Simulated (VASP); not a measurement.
# SiS2 in VASP: single point with PBE+D3(BJ)

Aim: the single point of SiS2 with PBE+D3(BJ).

Everything below comes from runs of VASP 6.6.1. Logs are shortened: lines on timing, memory, paths and dates and some standing lists are left out, and cuts for length are marked.

## (1) The cell of the first run

The cell holds a slab with vacuum, 12 atoms: a = 5.872 Å, b = 7.621 Å, c = 23.185 Å, α = 90.00°, β = 90.00°, γ = 90.00°.

## (2) Single point, PBE+D3(BJ)

INCAR reads:

```
SYSTEM = SiS2
  ALGO = Normal
  DIPOL = 0.5 0.5 0.500
  EDIFF = 1E-6
  ENCUT = 400
  GGA = PE
  GGA_COMPAT = .False.
  IDIPOL = 3
  ISIF = 2
  ISMEAR = 0
  IVDW = 12
  LASPH = .True.
  LCHARG = .True.
  LDIPOL = .True.
  LELF = .True.
  LREAL = .False.
  LVACPOTAV = .True.
  LVHAR = .True.
  LWAVE = .False.
  NBANDS = 44
  NELM = 120
  NELMDL = -8
  PREC = Accurate
  SIGMA = 0.05
```

KPOINTS reads:

```
k-points
0
Gamma
  5 4 1
  0 0 0
```

POSCAR reads:

```
SiS2
1.0
    5.8719256730      0.0000000000      0.0000000000
    0.0000000000      7.6210983600      0.0000000000
    0.0000000000      0.0000000000     23.1845768093
S Si
8 4
Direct
    0.1886354389      0.6370214421      0.4313212220
    0.6886354389      0.8629785579      0.4313212220
    0.2123178534      0.1134805635      0.4415000087
    0.7123178534      0.3865194365      0.4415000087
    0.8190775850      0.6134784886      0.5585017247
    0.3190775850      0.8865215114      0.5585017247
    0.8427618336      0.1370147689      0.5686787780
    0.3427618336      0.3629852311      0.5686787780
    0.3506515184      0.8640852756      0.4666872768
    0.8506515184      0.6359147244      0.4666872768
    0.6807495906      0.3640829193      0.5333147026
    0.1807495906      0.1359170807      0.5333147026
```

Potentials or basis: VASP PAW PBE potentials, release 64 (S, Si).

Launch:

```console
$ cat potpaw_PBE.64/S/POTCAR potpaw_PBE.64/Si/POTCAR > POTCAR
$ mpirun -np 1 vasp_std > vasp.out
```

OUTCAR:

```text
SYSTEM = SiS2
   EDIFF = 1E-6
   ENCUT = 400
   GGA = PE
   ISIF = 2
   ISMEAR = 0
   IVDW = 12
   LASPH = .True.
   LREAL = .False.
   NELM = 120
   NELMDL = -8
   PREC = Accurate
 IVDW          = 12

 ion  position               nearest neighbor table
   1  0.189  0.637  0.431-   9 2.14  10 2.15
   2  0.689  0.863  0.431-  10 2.14   9 2.15
   3  0.212  0.113  0.442-  12 2.14   9 2.15
   4  0.712  0.387  0.442-  11 2.14  10 2.15
   5  0.819  0.613  0.559-  10 2.14  11 2.15
   6  0.319  0.887  0.559-   9 2.14  12 2.15
   7  0.843  0.137  0.569-  11 2.14  12 2.15
   8  0.343  0.363  0.569-  12 2.14  11 2.15
   9  0.351  0.864  0.467-   1 2.14   6 2.14   2 2.15   3 2.15  12 2.77
  10  0.851  0.636  0.467-   2 2.14   5 2.14   1 2.15   4 2.15  11 2.77
  11  0.681  0.364  0.533-   7 2.14   4 2.14   8 2.15   5 2.15  10 2.77
  12  0.181  0.136  0.533-   8 2.14   3 2.14   7 2.15   6 2.15   9 2.77

  LATTYP: Found a simple orthorhombic cell.
 ALAT       =     5.8719256730
 B/A-ratio  =     1.2978874026
 C/A-ratio  =     3.9483770913

  Lattice vectors:

 A1 = (   5.8719256730,   0.0000000000,   0.0000000000)
 A2 = (   0.0000000000,   7.6210983600,   0.0000000000)
 A3 = (   0.0000000000,   0.0000000000,  23.1845768093)

Analysis of symmetry for initial positions (statically):
=====================================================================
 Subroutine PRICEL returns:
 Original cell was already a primitive cell.

 Routine SETGRP: Setting up the symmetry group for a
 simple orthorhombic supercell.

 Subroutine GETGRP returns: Found  4 space group operations
 (whereof  1 operations were pure point group operations)
 out of a pool of  8 trial point group operations.

The static configuration has the point symmetry C_1 .
 The point group associated with its full space group is C_2h.

Analysis of symmetry for dynamics (positions and initial velocities):
=====================================================================
 Subroutine PRICEL returns:
 Original cell was already a primitive cell.

 Routine SETGRP: Setting up the symmetry group for a
 simple orthorhombic supercell.

 Subroutine GETGRP returns: Found  4 space group operations
 (whereof  1 operations were pure point group operations)
 out of a pool of  8 trial point group operations.

The dynamic configuration has the point symmetry C_1 .
 The point group associated with its full space group is C_2h.

 Subroutine INISYM returns: Found  4 space group operations
 (whereof  1 operations are pure point group operations),
 and found     1 'primitive' translations

----------------------------------------------------------------------------------------

                                     Primitive cell

  volume of cell :    1037.5219

  direct lattice vectors                    reciprocal lattice vectors
     5.871925673  0.000000000  0.000000000     0.170301883  0.000000000  0.000000000
     0.000000000  7.621098360  0.000000000     0.000000000  0.131214682  0.000000000
     0.000000000  0.000000000 23.184576809     0.000000000  0.000000000  0.043132122

  length of vectors
     5.871925673  7.621098360 23.184576809     0.170301883  0.131214682  0.043132122

  position of ions in fractional coordinates (direct lattice)
     0.188635439  0.637021442  0.431321222
     0.688635439  0.862978558  0.431321222
     0.212317853  0.113480563  0.441500009
     0.712317853  0.386519437  0.441500009
     0.819077585  0.613478489  0.558501725
     0.319077585  0.886521511  0.558501725
     0.842761834  0.137014769  0.568678778
     0.342761834  0.362985231  0.568678778
     0.350651518  0.864085276  0.466687277
     0.850651518  0.635914724  0.466687277
     0.680749591  0.364082919  0.533314703
     0.180749591  0.135917081  0.533314703

  ion indices of the primitive-cell ions
   primitive index   ion index
                 1           1
                 2           2
                 3           3
                 4           4
                 5           5
                 6           6
                 7           7
                 8           8
                 9           9
                10          10
                11          11
                12          12

----------------------------------------------------------------------------------------

 KPOINTS: k-points

Automatic generation of k-mesh.
 Grid dimensions read from file:
 generate k-points for:    5    4    1

 Generating k-lattice:

  Cartesian coordinates                     Fractional coordinates (reciprocal lattice)
     0.034060377  0.000000000  0.000000000     0.200000000  0.000000000  0.000000000
     0.000000000  0.032803671  0.000000000     0.000000000  0.250000000  0.000000000
     0.000000000  0.000000000  0.043132122     0.000000000  0.000000000  1.000000000

  Length of vectors
     0.034060377  0.032803671  0.043132122

  Shift w.r.t. Gamma in fractional coordinates (k-lattice)
     0.000000000  0.000000000  0.000000000

 Subroutine IBZKPT returns following result:
 ===========================================

 Found      9 irreducible k-points:

 Following reciprocal coordinates:
            Coordinates               Weight
  0.000000  0.000000  0.000000      1.000000
  0.200000  0.000000  0.000000      2.000000
  0.400000  0.000000  0.000000      2.000000
  0.000000  0.250000  0.000000      2.000000
  0.200000  0.250000  0.000000      4.000000
  0.400000  0.250000  0.000000      4.000000
  0.000000  0.500000  0.000000      1.000000
  0.200000  0.500000  0.000000      2.000000
  0.400000  0.500000  0.000000      2.000000
   k-points           NKPTS =      9   k-points in BZ     NKDIM =      9   number of bands    NBANDS=     44
   number of dos      NEDOS =    301   number of ions     NIONS =     12
   total plane-waves  NPLWV = 320000
   dimension x,y,z NGX =    40 NGY =   50 NGZ =  160
   dimension x,y,z NGXF=    80 NGYF=  100 NGZF=  320
   ions per type =               8   4
   NGX,Y,Z   is equivalent  to a cutoff of  11.32, 10.91, 11.47 a.u.
   NGXF,Y,Z  is equivalent  to a cutoff of  22.65, 21.81, 22.95 a.u.
 SYSTEM =  SiS2
   PREC   = accura    normal or accurate (medium, high low for compatibility)
   ISTART =      0    job   : 0-new  1-cont  2-samecut
   ICHARG =      2    charge: 1-file 2-atom 10-const
   ISPIN  =      1    spin polarized calculation?
   LNONCOLLINEAR =      F non collinear calculations
   LSORBIT =      F    spin-orbit coupling
   LASPH  =      T    aspherical Exc in radial PAW
   ENCUT  =  400.0 eV  29.40 Ry    5.42 a.u.   9.58 12.43 37.81*2*pi/ulx,y,z
   NELM   =    120;   NELMIN=  2; NELMDL= -8     # of ELM steps
   EDIFF  = 0.1E-05   stopping-criterion for ELM
   LREAL  =      F    real-space projection
   EDIFFG = 0.1E-04   stopping-criterion for IOM
   NSW    =      0    number of steps for IOM
   IBRION =     -1    ionic relax: 0-MD 1-quasi-New 2-CG
   NFREE  =      0    steps in history (QN), initial steepest desc. (CG)
   ISIF   =      2    stress and relaxation
   ISYM   =      2    0-nonsym 1-usesym 2-fastsym
   POTIM  = 0.5000    time-step for ionic-motion
   TEBEG  =    0.0;   TEEND  =   0.0 temperature during run
   PSTRESS=    0.0 pullay stress
   NELECT =      64.0000    total number of electrons
   NUPDOWN=      -1.0000    fix difference up-down
   EMIN   =  10.00;   EMAX   =-10.00  energy-range for DOS
   EFERMI =   0.00;   METHOD = LEGACY
   ISMEAR =     0;   SIGMA  =   0.05  broadening in eV -4-tet -1-fermi 0-gaus
   EFERMI_NEDOS =   21; number of points for ismear=-14 and -15
   IALGO  =     38    algorithm
   IMIX   =      4    mixing-type and parameters
     AMIX     =   0.40;   BMIX     =  1.00
     AMIX_MAG =   1.60;   BMIX_MAG =  1.00
  volume/ion in A,a.u.               =      86.46       583.46
  Fermi-wavevector in a.u.,A,eV,Ry     =   0.646848  1.222366  5.692849  0.418413
  Thomas-Fermi vector in A             =   1.714964
   LORBIT       =      0    0 simple, 1 ext, 2 COOP (PROOUT), +10 PAW based schemes
   GGA     = PE    functional components
   LHFCALC =     F    Hartree Fock is set to
   AEXX    =    0.0000 exact exchange contribution
   IVDW    =    12    specifies the selected vdW correction
   LEPSILON=     F    determine dielectric tensor
   LRPA    =     F    only Hartree local field effects (RPA)
 non-spin polarized calculation
 Gauss-broadening in eV      SIGMA  =   0.05
  energy-cutoff  :      400.00
  volume of cell :     1037.52
 maximum number of plane-waves:     18885
 NGX is ok and might be reduce to    40
   NGX = 19   NGY = 25   NGZ = 75

 dipolmoment           0.000000      0.000000     -0.000000 electrons x Angstroem

 number of electron      63.9999988 magnetization

 dipolmoment           0.000000      0.000000      0.000705 electrons x Angstroem

 Free energy of the ion-electron system (eV)
  ---------------------------------------------------
  ext. energy  EPLUGINS =         0.00000000
  ---------------------------------------------------
  free energy    TOTEN  =       -62.53883252 eV

  energy without entropy =      -62.53883252  energy(sigma->0) =      -62.53883252

 E-fermi :  -3.8520     XC(G=0):  -2.6959

 val. band max:       -4.1173342094   @ k =   0.4000   0.5000   0.0000
 cond. band min:      -0.7798031335   @ k =   0.4000   0.0000   0.0000
 fundamental gap:      3.3375310759
 Fermi energy:        -3.8519650820

 k-point     1 :       0.0000    0.0000    0.0000
  band No.  band energies     occupation
      1     -18.2793      2.00000
      2     -17.3641      2.00000
      3     -17.1600      2.00000
      4     -16.0562      2.00000
      5     -15.9266      2.00000
      6     -15.8209      2.00000
[... 36 lines left out ...]
     43       1.9126      0.00000
     44       1.9941      0.00000

 k-point     2 :       0.2000    0.0000    0.0000
  band No.  band energies     occupation
      1     -18.1917      2.00000
      2     -17.4374      2.00000
      3     -17.0596      2.00000
      4     -16.0579      2.00000
      5     -15.9928      2.00000
      6     -15.8992      2.00000
[... 36 lines left out ...]
     43       1.8305      0.00000
     44       1.9696      0.00000

 k-point     3 :       0.4000    0.0000    0.0000
  band No.  band energies     occupation
      1     -17.9555      2.00000
      2     -17.6589      2.00000
      3     -16.7777      2.00000
      4     -16.3811      2.00000
      5     -16.0445      2.00000
      6     -15.9718      2.00000
[... 36 lines left out ...]
     43       1.7065      0.00000
     44       1.8030      0.00000

 k-point     4 :       0.0000    0.2500    0.0000
  band No.  band energies     occupation
      1     -18.2023      2.00000
      2     -17.6604      2.00000
      3     -16.8574      2.00000
      4     -16.1932      2.00000
      5     -15.9158      2.00000
      6     -15.8276      2.00000
[... 177 lines left out ...]
     43       1.9365      0.00000
     44       1.9371      0.00000

 k-point     8 :       0.2000    0.5000    0.0000
  band No.  band energies     occupation
      1     -17.9225      2.00000
      2     -17.9221      2.00000
      3     -16.5248      2.00000
      4     -16.5242      2.00000
      5     -15.9375      2.00000
      6     -15.9368      2.00000
[... 36 lines left out ...]
     43       1.9983      0.00000
     44       1.9984      0.00000

 k-point     9 :       0.4000    0.5000    0.0000
  band No.  band energies     occupation
      1     -17.8036      2.00000
      2     -17.8034      2.00000
      3     -16.6264      2.00000
      4     -16.6262      2.00000
      5     -15.9982      2.00000
      6     -15.9977      2.00000
[... 36 lines left out ...]
     43       1.8998      0.00000
     44       1.9001      0.00000

------------------------ aborting loop because EDIFF is reached ----------------------------------------

 Edisp (eV)   -2.33765

 E8    (eV) :    -0.9404

  FORCE on cell =-STRESS in cart. coord.  units (eV):
  Direction    XX          YY          ZZ          XY          YZ          ZX
  --------------------------------------------------------------------------------------
  -------------------------------------------------------------------------------------
  Total      -0.33476    -0.47196    -0.43789     0.00000     0.00000     0.05241
  in kB      -0.51695    -0.72881    -0.67620     0.00000     0.00000     0.08093
  external pressure =       -0.64 kB  Pullay stress =        0.00 kB

 VOLUME and BASIS-vectors are now :
 -----------------------------------------------------------------------------
  energy-cutoff  :      400.00
  volume of cell :     1037.52
      direct lattice vectors                 reciprocal lattice vectors
     5.871925673  0.000000000  0.000000000     0.170301883  0.000000000  0.000000000
     0.000000000  7.621098360  0.000000000     0.000000000  0.131214682  0.000000000
     0.000000000  0.000000000 23.184576809     0.000000000  0.000000000  0.043132122

 POSITION                                       TOTAL-FORCE (eV/Angst)
 -----------------------------------------------------------------------------------
      1.10765      4.85480     10.00000        -0.011700      0.022319      0.020759
      4.04362      6.57684     10.00000        -0.011700     -0.022319      0.020759
      1.24671      0.86485     10.23599         0.005361     -0.022916      0.038806
      4.18268      2.94570     10.23599         0.005361      0.022916      0.038806
      4.80956      4.67538     12.94863        -0.005361     -0.022916     -0.038806
      1.87360      6.75627     12.94863        -0.005361      0.022916     -0.038806
      4.94863      1.04420     13.18458         0.011700      0.022319     -0.020759
      2.01267      2.76635     13.18458         0.011700     -0.022319     -0.020759
      2.05900      6.58528     10.81995        -0.001643      0.005289      0.002016
      4.99496      4.84637     10.81995        -0.001643     -0.005289      0.002016
      3.99731      2.77471     12.36468         0.001643      0.005289     -0.002016
      1.06135      1.03584     12.36468         0.001643     -0.005289     -0.002016
 -----------------------------------------------------------------------------------
    total drift:                                0.068298      0.003838      0.094091

  FREE ENERGIE OF THE ION-ELECTRON SYSTEM (eV)
  ---------------------------------------------------
  free  energy   TOTEN  =       -64.8764821961 eV

  energy  without entropy=      -64.8764821961  energy(sigma->0) =      -64.87648220

 vacuum level on the upper side and lower side of the slab         2.365         2.362
```

Run time: 15 min. Hardware: 1 thread of Oxide Virtual Turin-like, shared host; peak memory 0.68 GiB.

Results:

```yaml
Free_energy: -64.8765 eV
Largest_force: 0.045 eV/Å
Band_gap_on_the_k_mesh: 3.34 eV (least direct gap 3.54 eV)
Dispersion_energy_per_atom: -0.195 eV
```

Forces in eV/Å, atoms in the order of the input:
```
S   -0.012  0.022  0.021
S   -0.012 -0.022  0.021
S    0.005 -0.023  0.039
S    0.005  0.023  0.039
S   -0.005 -0.023 -0.039
S   -0.005  0.023 -0.039
S    0.012  0.022 -0.021
S    0.012 -0.022 -0.021
Si  -0.002  0.005  0.002
Si  -0.002 -0.005  0.002
Si   0.002  0.005 -0.002
Si   0.002 -0.005 -0.002
```
